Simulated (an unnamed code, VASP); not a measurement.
# One calculation of AlC3, two programs

```
Al C
1.0
     3.20793    0.00000    0.00000
     0.00000    3.20793    0.00000
     0.00000    0.00000    3.20793
Al C
1 3
Direct
  0.00000 0.00000 0.00000
  0.00000 0.50000 0.50000
  0.50000 0.00000 0.50000
  0.50000 0.50000 0.00000
```

Alike in both runs: task relaxation of cell and atoms; functional PBEsol; k mesh 8 × 8 × 8; no spin polarisation.

|  | VASP | unnamed code |
| --- | --- | --- |
| version | VASP 6.6.1 | unnamed code |
| potentials or method | VASP PAW PBE potentials, release 64 (Al, C), cutoff 600 eV | plane waves, PAW |
| occupations | methfessel-paxton of order 1, width 0.15 eV | cold, width 0.15 eV |
| valence electrons in the cell | 15 | 15 |

The unnamed code gave:

* relaxed volume (Å³/atom): 8.03
* relaxed length of the cell vector where the two differ most in proportion (Å): 3.179

**Question.** What did VASP give for the same quantities?

**Answer.** Relaxed volume (Å³/atom): 8.02; relaxed length of the cell vector where the two differ most in proportion (Å): 3.178.

VASP's potentials were made for PBE, not for PBEsol.
